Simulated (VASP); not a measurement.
Mg3Ti, 4 atoms in the cell. The typed cell holds 4 atoms: a = 5.371 Å, b = 5.371 Å, c = 5.371 Å, α = 131.62°, β = 131.62°, γ = 70.83°.  This cell differs from its parent crystal: atoms moved at random.

| Quantity | Value |
| --- | --- |
| Program | VASP 6.6.1 |
| Task | single point |
| Functional | PBE |
| Potentials or basis | VASP PAW PBE potentials, release 64 (Ti_sv, Mg) |
| Cutoff | 520 eV |
| k mesh | 9 × 9 × 9 |
| Occupations | fermi-dirac, width 0.05 eV |
| Spin | no spin polarisation |
| Dipole correction | no |
| Further INCAR settings | ALGO = Fast; EDIFF = 1e-06; NBANDS = 17 |

Potentials or basis: VASP PAW PBE potentials, release 64 (Ti_sv, Mg).

Run with:

```console
$ cat potpaw_PBE.64/Ti_sv/POTCAR potpaw_PBE.64/Mg/POTCAR > POTCAR
$ mpirun -np 1 vasp_std > vasp.out
```

Hardware: 1 thread of Intel(R) Xeon(R) Platinum 8259CL CPU @ 2.50GHz (Skylake/Cascade Lake), with other jobs on the host.

Task: Estimate the wall time of this run.

Result: It took 38 min on 1 thread of Intel(R) Xeon(R) Platinum 8259CL CPU @ 2.50GHz (Skylake/Cascade Lake) (shared host), peak memory 0.67 GiB. Counts: scf iterations 27, k points 365.
